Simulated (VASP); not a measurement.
# Co (P6_3/mmc) in VASP: electric field gradients with r2SCAN

Aim: the electric field gradients of Co with r2SCAN.

Everything below comes from runs of VASP 6.6.1. Logs are shortened: lines on timing, memory, paths and dates and some standing lists are left out, and cuts for length are marked.

**1. The cell of the first run**

Symmetry: P6_3/mmc, No. 194, hexagonal system. Conventional cell: a = 2.472 Å, b = 2.472 Å, c = 4.016 Å, α = 90.00°, β = 90.00°, γ = 120.00°. Within 3.3 Å of Co (site symmetry -6m2) lie 12 Co at 2.46 to 2.47 Å.

**2. Electric field gradients, r2SCAN, collinear spin, ferromagnetic start**

The input, POSCAR:

```
Co
1.0
    2.4724009972      0.0000000000      0.0000000000
   -1.2362004986      2.1411620719      0.0000000000
    0.0000000000      0.0000000000      4.0163086812
Co
2
Direct
    0.3333333333      0.6666666667      0.2500000000
    0.6666666667      0.3333333333      0.7500000000
```

The input, INCAR.step1:

```
SYSTEM = Co
PREC = Accurate ; ENCUT = 520
ISMEAR = 0 ; SIGMA = 0.05
LREAL = .False. ; LASPH = .True.
NELM = 150 ; ISPIN = 2
MAGMOM = 2.08 2.08 ; LMAXMIX = 4
NBANDS = 20 ; GGA = PE
ALGO = Normal ; EDIFF = 1E-4
LWAVE = .True. ; LCHARG = .False.
```

The input, INCAR.step2:

```
SYSTEM = Co
PREC = Accurate ; ENCUT = 520
EDIFF = 1E-8 ; ISMEAR = 0
SIGMA = 0.05 ; LREAL = .False.
LASPH = .True. ; NELM = 150
ALGO = Normal ; ISIF = 2
LWAVE = .False. ; LCHARG = .False.
ISPIN = 2 ; MAGMOM = 2.08 2.08
LORBIT = 11 ; LMAXMIX = 4
METAGGA = R2SCAN ; LMIXTAU = .True.
LEFG = .True. ; NBANDS = 20
ISTART = 1
```

The input, KPOINTS:

```
Automatic mesh
0
Gamma
  20 20 12
  0 0 0
```

Potentials or basis: VASP PAW PBE potentials, release 64 (Co).

Command:

```sh
$ cat potpaw_PBE.64/Co/POTCAR > POTCAR
$ cp INCAR.step1 INCAR
$ mpirun -np 1 vasp_std > vasp.out
$ cp INCAR.step2 INCAR
$ mpirun -np 1 vasp_std > vasp.out
```

OUTCAR:

```text
SYSTEM = Co
   PREC = Accurate
   ENCUT = 520
   EDIFF = 1E-8
   ISMEAR = 0
   LREAL = .False.
   LASPH = .True.
   NELM = 150
   ISIF = 2
   ISPIN = 2
   LORBIT = 11
   METAGGA = R2SCAN
   ISTART = 1

 ion  position               nearest neighbor table
   1  0.333  0.667  0.250-   2 2.46   2 2.46   2 2.46   2 2.46   2 2.46   2 2.46
   2  0.667  0.333  0.750-   1 2.46   1 2.46   1 2.46   1 2.46   1 2.46   1 2.46

  LATTYP: Found a hexagonal cell.
 ALAT       =     2.4724009972
 C/A-ratio  =     1.6244568279

  Lattice vectors:

 A1 = (   2.4724009972,   0.0000000000,   0.0000000000)
 A2 = (  -1.2362004986,   2.1411620719,   0.0000000000)
 A3 = (   0.0000000000,   0.0000000000,   4.0163086812)

Analysis of symmetry for initial positions (statically):
=====================================================================
 Subroutine PRICEL returns:
 Original cell was already a primitive cell.

 Routine SETGRP: Setting up the symmetry group for a
 hexagonal supercell.

 Subroutine GETGRP returns: Found 24 space group operations
 (whereof 12 operations were pure point group operations)
 out of a pool of 24 trial point group operations.

The static configuration has the point symmetry D_3d.
 The point group associated with its full space group is D_6h.

Analysis of symmetry for dynamics (positions and initial velocities):
=====================================================================
 Subroutine PRICEL returns:
 Original cell was already a primitive cell.

 Routine SETGRP: Setting up the symmetry group for a
 hexagonal supercell.

 Subroutine GETGRP returns: Found 24 space group operations
 (whereof 12 operations were pure point group operations)
 out of a pool of 24 trial point group operations.

The dynamic configuration has the point symmetry D_3d.
 The point group associated with its full space group is D_6h.

Analysis of structural, dynamic, and magnetic symmetry:
=====================================================================
 Subroutine PRICEL returns:
 Original cell was already a primitive cell.

 Routine SETGRP: Setting up the symmetry group for a
 hexagonal supercell.

 Subroutine GETGRP returns: Found 24 space group operations
[... 161 lines left out ...]
 k-point     1 :       0.0000    0.0000    0.0000
  band No.  band energies     occupation
      1       1.1448      1.00000
      2       4.7507      1.00000
      3       7.1905      1.00000
      4       7.2290      1.00000
      5       7.2292      1.00000
      6       7.5372      1.00000
[... 541 lines left out ...]
     19      35.9475      0.00000
     20      36.9747      0.00000

 [... further k-points ...]

 spin component 2

 k-point     1 :       0.0000    0.0000    0.0000
  band No.  band energies     occupation
      1       0.5636      1.00000
      2       5.9316      1.00000
      3       9.6191      1.00000
      4       9.7109      1.00000
      5       9.7109      1.00000
      6       9.7879      1.00000
[... 541 lines left out ...]
     19      36.7023      0.00000
     20      37.8873      0.00000

 [... further k-points ...]
[... 5 lines left out ...]
  --------------------------------------------------------------------------------------
  -------------------------------------------------------------------------------------
  Total        0.0063712      0.0063712     -0.0283022     -0.0000000     -0.0000000      0.0000000
  in kB        0.4801087      0.4801087     -2.1327253     -0.0000000     -0.0000000      0.0000000
  external PRESSURE =      -0.3908360 kB  Pullay stress =       0.0000000 kB

 VOLUME and BASIS-vectors are now :
 -----------------------------------------------------------------------------
  energy-cutoff  :      520.00
  volume of cell :       21.26
      direct lattice vectors                 reciprocal lattice vectors
     2.472400997  0.000000000  0.000000000     0.404465134  0.233518054  0.000000000
    -1.236200499  2.141162072  0.000000000     0.000000000  0.467036108  0.000000000
     0.000000000  0.000000000  4.016308681     0.000000000  0.000000000  0.248984846

 POSITION                                       TOTAL-FORCE (eV/Angst)
 -----------------------------------------------------------------------------------
     -0.00000      1.42744      1.00408         0.000000      0.000000      0.000000
      1.23620      0.71372      3.01223        -0.000000      0.000000      0.000000
 -----------------------------------------------------------------------------------
    total drift:                                0.000000     -0.000000     -0.000000

  FREE ENERGIE OF THE ION-ELECTRON SYSTEM (eV)
  ---------------------------------------------------
  free  energy   TOTEN  =       -26.4142821615 eV

  energy  without entropy=      -26.4126511241  energy(sigma->0) =      -26.41346664

 Electric field gradients (V/A^2)
---------------------------------------------------------------------
 ion       V_xx      V_yy      V_zz      V_xy      V_xz      V_yz
---------------------------------------------------------------------
   1       0.950     0.951    -1.902     0.001     0.000     0.000
   2       0.950     0.951    -1.902     0.001     0.000     0.000
---------------------------------------------------------------------

 Electric field gradients after diagonalization (V/A^2)
 (convention: |V_zz| > |V_xx| > |V_yy|)
----------------------------------------------------------------------
 ion       V_xx      V_yy      V_zz     asymmetry (V_yy - V_xx)/ V_zz
----------------------------------------------------------------------
   1       0.952     0.950    -1.902       0.001
   2       0.952     0.950    -1.902       0.001
----------------------------------------------------------------------

           NMR quadrupolar parameters

 Cq : quadrupolar parameter    Cq=e*Q*V_zz/h
 eta: asymmetry parameters     (V_yy - V_xx)/ V_zz
 Q  : nuclear electric quadrupole moment in mb (millibarn)
----------------------------------------------------------------------
 ion       Cq(MHz)       eta       Q (mb)
----------------------------------------------------------------------
   1      -0.005       0.001       1.000
   2      -0.005       0.001       1.000
----------------------------------------------------------------------

 total charge

# of ion       s       p       d       tot
------------------------------------------
    1        0.519   0.579   7.238   8.336
    2        0.519   0.579   7.238   8.336
--------------------------------------------------
tot          1.039   1.157  14.475  16.672

 magnetization (x)

# of ion       s       p       d       tot
------------------------------------------
    1       -0.012  -0.085   1.907   1.811
    2       -0.012  -0.085   1.907   1.811
--------------------------------------------------
tot         -0.024  -0.170   3.815   3.621
```

OSZICAR.step1:

```text
N       E                     dE             d eps       ncg     rms          rms(c)
DAV:   1     0.851432566848E+02    0.85143E+02   -0.80251E+03 26040   0.121E+03
DAV:   2    -0.115603599873E+02   -0.96704E+02   -0.87123E+02 25008   0.217E+02
DAV:   3    -0.160276569510E+02   -0.44673E+01   -0.42854E+01 28148   0.564E+01
DAV:   4    -0.160948048727E+02   -0.67148E-01   -0.67098E-01 29964   0.609E+00
DAV:   5    -0.160968080216E+02   -0.20031E-02   -0.20030E-02 28756   0.101E+00    0.153E+01
DAV:   6    -0.144589399724E+02    0.16379E+01   -0.70918E+00 28028   0.548E+01    0.654E+00
DAV:   7    -0.141055572916E+02    0.35338E+00   -0.10528E+00 29176   0.194E+01    0.386E+00
DAV:   8    -0.140832021156E+02    0.22355E-01   -0.14484E-02 33204   0.122E+00    0.175E+00
DAV:   9    -0.140688485163E+02    0.14354E-01   -0.25473E-03 40752   0.937E-01    0.414E-01
DAV:  10    -0.140683041647E+02    0.54435E-03   -0.66873E-04 31616   0.306E-01    0.492E-02
DAV:  11    -0.140682956459E+02    0.85188E-05   -0.25343E-05 15080   0.637E-02
   1 F= -.14068296E+02 E0= -.14067123E+02  d E =-.234541E-02  mag=     3.1793
```

It took 26 min on 1 thread of Intel Xeon 8259CL, shared host; peak memory 0.29 GiB.

What came out:

```yaml
Free_energy: -26.4143 eV
Pressure: 0.0 GPa
Net_moment: 3.50 μB per cell
Site_moments: Co +1.81 μB
Largest_electric_field_gradient_by_atom: Co -1.9 V/Å²
Valence_electrons_inside_the_program's_atomic_spheres: Co 8.34
```

Stress tensor (GPa, compression positive):
```
 0.05  0.00  0.00
 0.00  0.05  0.00
 0.00  0.00 -0.21
```

Levels at points of the mesh, in eV from the Fermi level:
Spin up:
| k point | band 7 | band 8 | band 9 | band 10 | band 11 | band 12 | band 13 | band 14 | band 15 | band 16 |
| --- | --- | --- | --- | --- | --- | --- | --- | --- | --- | --- |
| (0.00, 0.00, 0.00) | -3.07 | -2.72 | -2.72 | -1.62 | -1.62 | -0.29 | 6.29 | 22.92 | 25.72 | 25.72 |
| (0.50, 0.00, 0.00) | -2.94 | -1.45 | -1.40 | -1.30 | 0.94 | 3.16 | 9.91 | 10.70 | 12.91 | 14.42 |
| (0.00, 0.00, 0.50) | -3.45 | -3.45 | -1.93 | -1.93 | -1.93 | -1.93 | 15.40 | 15.40 | 23.72 | 23.72 |
| (0.50, 0.00, 0.50) | -1.76 | -1.76 | -1.36 | -1.36 | 1.46 | 1.46 | 7.32 | 7.32 | 19.17 | 19.17 |
Spin down:
| k point | band 5 | band 6 | band 7 | band 8 | band 9 | band 10 |
| --- | --- | --- | --- | --- | --- | --- |
| (0.00, 0.00, 0.00) | -0.90 | -0.82 | -0.50 | -0.50 | 0.01 | 0.01 |
| (0.50, 0.00, 0.00) | -1.09 | -1.03 | -0.62 | 1.43 | 1.58 | 1.60 |
| (0.00, 0.00, 0.50) | -0.96 | -0.96 | -0.96 | -0.96 | 0.94 | 0.94 |
| (0.50, 0.00, 0.50) | 0.03 | 0.03 | 0.10 | 0.10 | 1.54 | 1.54 |

Electric field gradients, principal values (V/Å²):
| atom | least | middle | greatest (by size) |
| --- | --- | --- | --- |
| 1 Co | 0.950 | 0.952 | -1.902 |
| 2 Co | 0.950 | 0.952 | -1.902 |

Caveat: without QUAD_EFG the Cq values of the log hold for a quadrupole moment of 1 mb, not for the nuclei; the PAW data sets were made with another functional, which shifts forces and pressure a little.
